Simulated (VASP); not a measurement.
Wanted: the native input for a VASP 6.6.1 run.

```yaml
Task: single point
Functional: PBE
Potentials_or_basis: VASP PAW PBE potentials, release 64 (Co, Si)
Cutoff: 600 eV
k_mesh: 14 × 14 × 14
Occupations: gaussian, width 0.1 eV
Spin: no spin polarisation
Dipole_correction: no
Further_INCAR_settings: ALGO = Normal; EDIFF = 1e-06; NBANDS = 16
```

The structure of CoSi2 lies in POSCAR:

```
CoSi2
1.0
    0.0000000000      2.6528500408      2.6528500408
    2.6528500408      0.0000000000      2.6528500408
    2.6528500408      2.6528500408      0.0000000000
Co Si
1 2
Direct
    0.0000000000      0.0000000000      0.0000000000
    0.2500000000      0.2500000000      0.2500000000
    0.7500000000      0.7500000000      0.7500000000
```

These files were run (other wordings do the same):

INCAR

```
  ALGO = Normal
  EDIFF = 1E-6
  ENCUT = 600
  GGA = PE
  GGA_COMPAT = F
  ISIF = 2
  ISMEAR = 0
  LASPH = T
  LCHARG = F
  LREAL = F
  LWAVE = F
  NBANDS = 16
  NELM = 120
  PREC = Accurate
  SIGMA = 0.1
```

KPOINTS

```
k-points
0
Gamma
  14 14 14
```

Potentials or basis: VASP PAW PBE potentials, release 64 (Co, Si).

The run is started by

```sh
$ cat potpaw_PBE.64/Co/POTCAR potpaw_PBE.64/Si/POTCAR > POTCAR
$ mpirun -np 1 vasp_std > vasp.out
```

Results of the run:

```
Pressure               : 5.7 GPa
Band gap on the k mesh : zero (an odd number of electrons rules out a gap without spin polarisation)
```

Caveat: the cell stands under pressure; an odd number of electrons without spin polarisation forces a metal; a magnetic or distorted state may lie lower.

Run time: 66 s on 1 thread of Intel Xeon 8481C (shared host), peak memory 0.22 GiB.
